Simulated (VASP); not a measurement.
Runs of VASP 6.6.1 on TaN. The structure is that of space group P6/mmm (No. 191), or close to it. The cells are those of the table. 

| cell | gap on the mesh (eV) | pressure (GPa) |
| --- | --- | --- |
| a = 5.205, b = 5.205, c = 2.671 Å, angles 90.0, 90.0, 120.0°, 6 atoms | none | 44.3 |
| a = 4.997, b = 4.997, c = 2.904 Å, angles 90.0, 90.0, 120.0°, 6 atoms | none | 28.6 |
| a = 4.997, b = 4.997, c = 2.787 Å, angles 90.0, 90.0, 120.0°, 6 atoms | none | (a) |
| a = 4.789, b = 4.789, c = 3.136 Å, angles 90.0, 90.0, 120.0°, 6 atoms | none | 23.3 |

Alike in all rows: task single point; level PBEsol; potentials or basis VASP PAW PBE potentials, release 64 (Ta_pv, N); no spin polarisation; k mesh 12 × 12 × 16; cutoff (eV) 520; smearing gaussian 0.15 eV.

Problem. Fill in the values left out.

Solution. (a) 52.9.

Caveats: the PAW data sets were made with another functional, which shifts forces and pressure a little; spin-orbit coupling is left out, which moves the levels of the heavy elements; the stress differs along the axes, from 23 to 87 GPa (at least some runs); the stress differs along the axes, from 24 to 31 GPa (at least some runs); the stress differs along the axes, from 46 to 67 GPa (at least some runs); the stress differs along the axes, from -8 to 39 GPa (at least some runs).

A k mesh can miss the band edges, and the runs leave out spin-orbit coupling on Ta.

A gap of «none» marks levels without a gap at the run's occupations.

Cost: 4 timed runs behind this (PBEsol single point; inputs of 6 atoms) took 1.7 to 2.3 min of wall time each, on one MPI rank of Intel Xeon 6975P-C (Granite Rapids). Launch command: `mpirun -np 1 vasp_std > vasp.out`. The hosts were shared, so the times are rough.
